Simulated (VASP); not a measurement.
# AlN (P6_3mc) in VASP: G0W0 quasiparticle levels with LDA

Aim: the G0W0 quasiparticle levels of AlN with LDA.

Program: VASP 6.6.1. These are calculated values, not measurements. Logs are shortened: lines on timing, memory, paths and dates and some standing lists are left out, and cuts for length are marked.

## 1. The cell of the first run

The structure is hexagonal, space group P6_3mc (No. 186). The conventional cell has a = 3.107 Å, b = 3.107 Å, c = 4.979 Å, α = 90.00°, β = 90.00°, γ = 120.00°. Al (site symmetry 3m) has 4 N at 1.89 to 1.90 Å within 2.5 Å. N (site symmetry 3m) has 4 Al at 1.89 to 1.90 Å within 2.5 Å.

## 2. G0W0 quasiparticle levels, LDA

POSCAR

```
AlN
1.0
    3.1066945046      0.0000000000      0.0000000000
   -1.5533472523      2.6904763628      0.0000000000
    0.0000000000      0.0000000000      4.9785885553
Al N
2 2
Direct
    0.3333333333      0.6666666667     -0.0007956040
    0.6666666667      0.3333333333      0.4992043960
    0.3333333333      0.6666666667      0.3807956040
    0.6666666667      0.3333333333      0.8807956040
```

INCAR.step1

```
ALGO = Normal ; EDIFF = 1E-8
ENCUT = 500 ; ISMEAR = 0
LASPH = True ; LCHARG = False
LREAL = False ; LWAVE = True
NELM = 60 ; PREC = Accurate
SIGMA = 0.01
```

INCAR.step2

```
ALGO = Exact ; EDIFF = 1E-8
ENCUT = 500 ; ISMEAR = 0
ISTART = 1 ; LASPH = True
LCHARG = False ; LOPTICS = True
LREAL = False ; LWAVE = True
NBANDS = 117 ; NELM = 1
PREC = Accurate ; SIGMA = 0.01
```

INCAR.step3

```
ALGO = EVGW0 ; EDIFF = 1E-8
ENCUT = 500 ; ENCUTGW = 60
ISMEAR = 0 ; ISTART = 1
LASPH = True ; LCHARG = False
LREAL = False ; LWAVE = False
NBANDS = 117 ; NBANDSGW = 16
NELMGW = 1 ; NOMEGA = 48
PREC = Accurate ; PRECFOCK = Fast
SIGMA = 0.01
```

KPOINTS

```
k-points
0
Gamma
  6 6 2
```

Potentials or basis: VASP PAW LDA potentials, release 64 (Al_GW, N_GW).

Run with:

```
cat potpaw_LDA.64/Al_GW/POTCAR potpaw_LDA.64/N_GW/POTCAR > POTCAR
cp INCAR.step1 INCAR
mpirun -np 1 vasp_std > vasp.out
cp INCAR.step2 INCAR
mpirun -np 1 vasp_std > vasp.out
cp INCAR.step3 INCAR
mpirun -np 1 vasp_std > vasp.out
```

OUTCAR:

```text
EDIFF = 1E-8
   ENCUT = 500
   ENCUTGW = 60
   ISMEAR = 0
   ISTART = 1
   LASPH = True
   LREAL = False
   NELMGW = 1
   PREC = Accurate
   PRECFOCK = Fast

 ion  position               nearest neighbor table
   1  0.333  0.667  0.999-   4 1.89   4 1.89   4 1.89   3 1.90
   2  0.667  0.333  0.499-   3 1.89   3 1.89   3 1.89   4 1.90
   3  0.333  0.667  0.381-   2 1.89   2 1.89   2 1.89   1 1.90
   4  0.667  0.333  0.881-   1 1.89   1 1.89   1 1.89   2 1.90

  LATTYP: Found a hexagonal cell.
 ALAT       =     3.1066945046
 C/A-ratio  =     1.6025356043

  Lattice vectors:

 A1 = (   3.1066945046,   0.0000000000,   0.0000000000)
 A2 = (  -1.5533472523,   2.6904763628,   0.0000000000)
 A3 = (   0.0000000000,   0.0000000000,   4.9785885553)

Analysis of symmetry for initial positions (statically):
=====================================================================
 Subroutine PRICEL returns:
 Original cell was already a primitive cell.

 Routine SETGRP: Setting up the symmetry group for a
 hexagonal supercell.

 Subroutine GETGRP returns: Found 12 space group operations
 (whereof  6 operations were pure point group operations)
 out of a pool of 24 trial point group operations.

The static configuration has the point symmetry C_3v.
 The point group associated with its full space group is C_6v.

Analysis of symmetry for dynamics (positions and initial velocities):
=====================================================================
 Subroutine PRICEL returns:
 Original cell was already a primitive cell.

 Routine SETGRP: Setting up the symmetry group for a
 hexagonal supercell.

 Subroutine GETGRP returns: Found 12 space group operations
 (whereof  6 operations were pure point group operations)
 out of a pool of 24 trial point group operations.

The dynamic configuration has the point symmetry C_3v.
 The point group associated with its full space group is C_6v.

 Subroutine INISYM returns: Found 12 space group operations
 (whereof  6 operations are pure point group operations),
 and found     1 'primitive' translations

----------------------------------------------------------------------------------------

                                     Primitive cell

  volume of cell :      41.6135

  direct lattice vectors                    reciprocal lattice vectors
     3.106694505  0.000000000  0.000000000     0.321885528  0.185840696  0.000000000
    -1.553347252  2.690476363  0.000000000     0.000000000  0.371681392  0.000000000
     0.000000000  0.000000000  4.978588555     0.000000000  0.000000000  0.200860141

  length of vectors
     3.106694505  3.106694505  4.978588555     0.371681392  0.371681392  0.200860141

  position of ions in fractional coordinates (direct lattice)
     0.333333333  0.666666667  0.999204396
     0.666666667  0.333333333  0.499204396
     0.333333333  0.666666667  0.380795604
     0.666666667  0.333333333  0.880795604

  ion indices of the primitive-cell ions
   primitive index   ion index
                 1           1
                 2           2
                 3           3
                 4           4

----------------------------------------------------------------------------------------

 KPOINTS: k-points

Automatic generation of k-mesh.
 Grid dimensions read from file:
 generate k-points for:    6    6    2

 Generating k-lattice:

  Cartesian coordinates                     Fractional coordinates (reciprocal lattice)
     0.053647588  0.030973449  0.000000000     0.166666667  0.000000000  0.000000000
     0.000000000  0.061946899  0.000000000     0.000000000  0.166666667  0.000000000
     0.000000000  0.000000000  0.100430071     0.000000000  0.000000000  0.500000000

  Length of vectors
     0.061946899  0.061946899  0.100430071

  Shift w.r.t. Gamma in fractional coordinates (k-lattice)
     0.000000000  0.000000000  0.000000000

 Subroutine IBZKPT returns following result:
 ===========================================

 Found     14 irreducible k-points:

 Following reciprocal coordinates:
            Coordinates               Weight
  0.000000  0.000000  0.000000      1.000000
  0.166667 -0.000000  0.000000      6.000000
  0.333333 -0.000000  0.000000      6.000000
  0.500000 -0.000000  0.000000      3.000000
  0.166667  0.166667  0.000000      6.000000
  0.333333  0.166667  0.000000     12.000000
  0.333333  0.333333  0.000000      2.000000
  0.000000  0.000000  0.500000      1.000000
  0.166667 -0.000000  0.500000      6.000000
  0.333333 -0.000000  0.500000      6.000000
  0.500000 -0.000000  0.500000      3.000000
  0.166667  0.166667  0.500000      6.000000
  0.333333  0.166667  0.500000     12.000000
  0.333333  0.333333  0.500000      2.000000
   k-points           NKPTS =     14   k-points in BZ     NKDIM =     72   number of bands    NBANDS=    117
   number of dos      NEDOS =    301   number of ions     NIONS =      4
   total plane-waves  NPLWV =  20736
   dimension x,y,z NGX =    24 NGY =   24 NGZ =   36
   dimension x,y,z NGXF=    48 NGYF=   48 NGZF=   72
   ions per type =               2   2
   NGX,Y,Z   is equivalent  to a cutoff of  12.84, 12.84, 12.02 a.u.
   NGXF,Y,Z  is equivalent  to a cutoff of  25.69, 25.69, 24.04 a.u.
 SYSTEM =  unknown system
   PREC   = accura    normal or accurate (medium, high low for compatibility)
   ISTART =      1    job   : 0-new  1-cont  2-samecut
   ICHARG =      0    charge: 1-file 2-atom 10-const
   ISPIN  =      1    spin polarized calculation?
   LNONCOLLINEAR =      F non collinear calculations
   LSORBIT =      F    spin-orbit coupling
   LASPH  =      T    aspherical Exc in radial PAW
   ENCUT  =  500.0 eV  36.75 Ry    6.06 a.u.   5.66  5.66  9.08*2*pi/ulx,y,z
   NELM   =     60;   NELMIN=  2; NELMDL=  0     # of ELM steps
   EDIFF  = 0.1E-07   stopping-criterion for ELM
   LREAL  =      F    real-space projection
   EDIFFG = 0.1E-06   stopping-criterion for IOM
   NSW    =      0    number of steps for IOM
   IBRION =     -1    ionic relax: 0-MD 1-quasi-New 2-CG
   NFREE  =      0    steps in history (QN), initial steepest desc. (CG)
   ISIF   =      0    stress and relaxation
   ISYM   =      3    0-nonsym 1-usesym 2-fastsym
   POTIM  = 0.5000    time-step for ionic-motion
   TEBEG  =    0.0;   TEEND  =   0.0 temperature during run
   PSTRESS=    0.0 pullay stress
   NELECT =      16.0000    total number of electrons
   NUPDOWN=      -1.0000    fix difference up-down
   EMIN   =  10.00;   EMAX   =-10.00  energy-range for DOS
   EFERMI =   0.00;   METHOD = LEGACY
   ISMEAR =     0;   SIGMA  =   0.01  broadening in eV -4-tet -1-fermi 0-gaus
   EFERMI_NEDOS =   21; number of points for ismear=-14 and -15
   IALGO  =     38    algorithm
   IMIX   =      4    mixing-type and parameters
     AMIX     =   0.40;   BMIX     =  1.00
     AMIX_MAG =   1.60;   BMIX_MAG =  1.00
  volume/ion in A,a.u.               =      10.40        70.21
  Fermi-wavevector in a.u.,A,eV,Ry     =   1.190429  2.249585 19.281105  1.417121
  Thomas-Fermi vector in A             =   2.326514
   LORBIT       =      0    0 simple, 1 ext, 2 COOP (PROOUT), +10 PAW based schemes
   GGA     = CA    functional components
   LHFCALC =     T    Hartree Fock is set to
   PRECFOCK=fast      Normal, Fast or Accurate (Low or Medium for compatibility)
   ENCUT4O =  -1.0   cutoff for four orbital integrals eV
   NKREDX  =     1    reduce k-point grid by
   NKREDY  =     1    reduce k-point grid by
   NKREDZ  =     1    reduce k-point grid by
   AEXX    =    1.0000 exact exchange contribution
   HFSCREEN=    0.0000 screening length (either q_TF or 0.3 A-1)
   HFSCREENC=   0.0000 screening length for correlation (either q_TF or 0.3 A-1)
   ENCUTFOCK=  -1.0 apply spherical cutoff to Coloumb kernel
   IVDW    =     0    specifies the selected vdW correction
   LEPSILON=     F    determine dielectric tensor
   LRPA    =     F    only Hartree local field effects (RPA)
   LRPAFORCE           =     F    calculate RPA forces
   ENCUTGW             =  60.0    cutoff for response function in eV
   ENCUTGWSOFT         =  48.0    soft cutoff for Coulomb kernel in GW response function in eV
   ENCUTLF             =  -1.0    cutoff for local field effects
   NELMGW              =     1    number of iterations in solving QP/BSE equation
   NELMHF              =     1    number of iterations in the inner HF iteration
   NKREDLFX            =     1    NKREDLFY  =   1   NKREDLFZ  =   1
 non-spin polarized calculation
 Gauss-broadening in eV      SIGMA  =   0.01
  energy-cutoff  :      500.00
  volume of cell :       41.61
 maximum number of plane-waves:      1087
 NGX is ok and might be reduce to    24
  NGX = 14; NGY = 14; NGZ = 24
   NGX = 11   NGY = 11   NGZ = 19
 maximum number of plane-waves:        48
 NGX is ok and might be reduce to    10

 QP shifts <psi_nk| G(iteration)W_0 |psi_nk>: iteration 1
 for sc-GW calculations column KS-energies equals QP-energies in previous step
 and V_xc(KS)=  KS-energies - (<T + V_ion + V_H > + <T+V_H+V_ion>^1  + <V_x>^1)

 k-point   1 :       0.0000    0.0000    0.0000
  band No.  KS-energies  QP-energies   sigma(KS)   V_xc(KS)     V^pw_x(r,r')   Z            occupation Imag(sigma)

      1     -10.0043     -11.3276     -16.4994     -14.6847     -24.5822       0.7292       2.0000       1.2126
      2      -7.7765      -9.0094     -17.8721     -16.1604     -25.6875       0.7202       2.0000       0.8793
      3      -1.0213      -1.8939     -14.0872     -12.8875     -18.4914       0.7273       2.0000       0.2202
      4       4.1832       3.7546     -17.0121     -16.4630     -20.5419       0.7804       2.0000       0.0998
      5       4.1832       3.7546     -17.0121     -16.4630     -20.5419       0.7804       2.0000       0.0998
      6       4.8384       4.5273     -17.3140     -16.9175     -20.7359       0.7848       2.0000       0.0929
[... 8 lines left out ...]
     15      18.0054      19.4930      -9.1334     -11.0063      -4.0461       0.7942       0.0000      -0.1564
     16      18.0054      19.4930      -9.1334     -11.0063      -4.0461       0.7942       0.0000      -0.1564

 k-point   2 :       0.1667   -0.0000    0.0000
  band No.  KS-energies  QP-energies   sigma(KS)   V_xc(KS)     V^pw_x(r,r')   Z            occupation Imag(sigma)

      1      -9.6483     -10.9462     -16.6327     -14.8515     -24.6700       0.7287       2.0000       1.1613
      2      -7.5803      -8.8102     -18.0044     -16.2996     -25.7918       0.7215       2.0000       0.8522
      3      -0.6015      -1.4629     -14.2203     -13.0474     -18.4975       0.7344       2.0000       0.1983
      4       2.7479       2.1264     -15.9338     -15.1296     -19.5325       0.7728       2.0000       0.1144
      5       3.5544       3.0416     -16.4853     -15.8273     -19.9271       0.7794       2.0000       0.1034
      6       3.7847       3.2892     -16.7045     -16.0685     -20.2611       0.7791       2.0000       0.1029
[... 8 lines left out ...]
     15      17.2623      18.5732      -9.1364     -10.7757      -4.2282       0.7996       0.0000      -0.1372
     16      17.6983      18.9942      -8.8835     -10.5032      -3.8257       0.8001       0.0000      -0.1724
[... 208 lines left out ...]
      5       2.3851       1.7047     -15.5686     -14.6866     -19.1918       0.7714       2.0000       0.1175
      6       2.3851       1.7047     -15.5686     -14.6866     -19.1918       0.7714       2.0000       0.1175
[... 8 lines left out ...]
     15      18.3540      19.8466     -10.0813     -11.9861      -4.7995       0.7836       0.0000      -0.1977
     16      18.3540      19.8466     -10.0813     -11.9861      -4.7995       0.7836       0.0000      -0.1977

 k-point  14 :       0.3333    0.3333    0.5000
  band No.  KS-energies  QP-energies   sigma(KS)   V_xc(KS)     V^pw_x(r,r')   Z            occupation Imag(sigma)

      1      -7.3549      -8.5808     -18.2002     -16.5077     -25.9690       0.7244       2.0000       0.8257
      2      -7.3549      -8.5808     -18.2002     -16.5077     -25.9690       0.7244       2.0000       0.8257
      3       0.1562      -0.6495     -14.7674     -13.6838     -18.9232       0.7436       2.0000       0.1719
      4       0.1562      -0.6495     -14.7674     -13.6838     -18.9232       0.7436       2.0000       0.1719
      5       1.1259       0.3069     -14.7208     -13.6455     -18.4920       0.7616       2.0000       0.1373
      6       1.1259       0.3069     -14.7208     -13.6455     -18.4920       0.7616       2.0000       0.1373
[... 8 lines left out ...]
     15      18.7276      19.9705      -9.0366     -10.5958      -3.9268       0.7971       0.0000      -0.1886
     16      18.7276      19.9705      -9.0366     -10.5958      -3.9268       0.7971       0.0000      -0.1886
```

Run time: 8.8 min. Hardware: 1 thread of Intel Xeon 8259CL, shared host; peak memory 0.54 GiB.

What came out:

| Quantity | Value |
| --- | --- |
| Quasiparticle gap | 5.44 eV |
| Least direct quasiparticle gap | 5.44 eV |
| Band gap of the starting levels on the mesh | 4.26 eV |
| Least direct gap of the starting levels on the mesh | 4.26 eV |

Caveat: the k points lie up to 0.63 Å⁻¹ apart; bands, screening cutoff and mesh are small and nothing is extrapolated, so the quasiparticle values aren't converged.
